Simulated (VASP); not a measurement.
Here is a VASP 6.6.1 calculation.

Contents of INCAR:

```
SYSTEM = BP
ALGO     = Normal         ! electronic algorithm
DIPOL    = 0.5 0.5 0.322
EDIFF    = 1E-6           ! SCF threshold, eV
ENCUT    = 420            ! plane-wave cutoff, eV
GGA      = PE             ! functional
GGA_COMPAT= .False.      
IDIPOL   = 3            
ISIF     = 2              ! what is computed and relaxed
ISMEAR   = 0              ! smearing method
IVDW     = 12             ! dispersion correction
LASPH    = .True.         ! aspherical terms in the spheres
LCHARG   = .True.         ! write CHGCAR
LDIPOL   = .True.       
LELF     = .True.         ! ELF
LREAL    = .False.        ! projectors in reciprocal space
LVACPOTAV= .True.       
LVHAR    = .True.       
LWAVE    = .False.        ! write WAVECAR
NBANDS   = 11             ! bands
NELM     = 120            ! most SCF steps
NELMDL   = -8           
PREC     = Accurate       ! precision mode
SIGMA    = 0.04           ! smearing width, eV
```

KPOINTS

```
k-points
0
Gamma
  12 12 1
  0 0 0
```

Contents of POSCAR:

```
BP
1.0
    3.2329762939      0.0000000000      0.0000000000
   -1.6164881469      2.7998396003      0.0000000000
    0.0000000000      0.0000000000     22.7800000000
B P
1 1
Direct
    0.3333333333      0.6666666667      0.3216248947
    0.6666666667      0.3333333333      0.3216504136
```

Potentials or basis: VASP PAW PBE potentials, release 64 (B, P).

Run with:

```console
$ cat potpaw_PBE.64/B/POTCAR potpaw_PBE.64/P/POTCAR > POTCAR
$ mpirun -np 1 vasp_std > vasp.out
```

Problem. Estimate the dispersion energy per atom.

Solution. -0.126 eV.

Problem. Estimate the band gap on the k mesh.

Solution. 0.93 eV.

Time and hardware: the PBE+D3(BJ) single point behind this (2 atoms in its input) took 54 s on one MPI rank of Intel Xeon 8481C. The host was shared with other jobs, which can slow a run.
